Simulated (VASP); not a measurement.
A run of VASP 6.6.1 is set up as follows.

File INCAR:

```
PREC     = Accurate       # precision mode
ENCUT    = 600            # plane-wave cutoff, eV
EDIFF    = 1E-6           # SCF threshold, eV
ISMEAR   = 0              # smearing method
SIGMA    = 0.1            # smearing width, eV
LREAL    = False          # projectors in reciprocal space
LASPH    = True           # aspherical terms in the spheres
NELM     = 200            # most SCF steps
ALGO     = Normal         # electronic algorithm
ISIF     = 2              # what is computed and relaxed
LWAVE    = False          # write WAVECAR
LCHARG   = True           # write CHGCAR
GGA      = PE             # functional
LELF     = True           # ELF
LVHAR    = True         
NBANDS   = 14             # bands
ISYM     = 0            
GGA_COMPAT= False        
LMAXMIX  = 6              # l up to which the mixer works
```

File KPOINTS:

```
Automatic mesh
0
Gamma
  9 9 10
```

File POSCAR:

```
AcC
1.0
    4.2552739108      0.0000000000      0.0000000000
   -2.1276369554      3.6851753068      0.0000000000
    2.1276369554     -1.2283917689      3.4744165990
Ac C
1 1
Direct
    0.0000000000      0.0000000000      0.0000000000
    0.2500000000      0.7500000000      0.2500000000
```

Potentials or basis: VASP PAW PBE potentials, release 64 (Ac, C).

Command:

```sh
$ cat potpaw_PBE.64/Ac/POTCAR potpaw_PBE.64/C/POTCAR > POTCAR
$ mpirun -np 1 vasp_std > vasp.out
```

(1) What does it give for the band gap on the k mesh?

(2) What does it give for the pressure?

Results:

(1) zero (an odd number of electrons rules out a gap without spin polarisation).

(2) 0.0 GPa.

Caveat: spin-orbit coupling is left out, which moves the levels of the heavy elements; an odd number of electrons without spin polarisation forces a metal; a magnetic or distorted state may lie lower.

Cost: the PBE single point behind this (2 atoms in its input) needed 2.7 min (wall time) on one MPI rank of Intel Xeon 6975P-C (Granite Rapids). The host was shared with other jobs, which can slow a run.
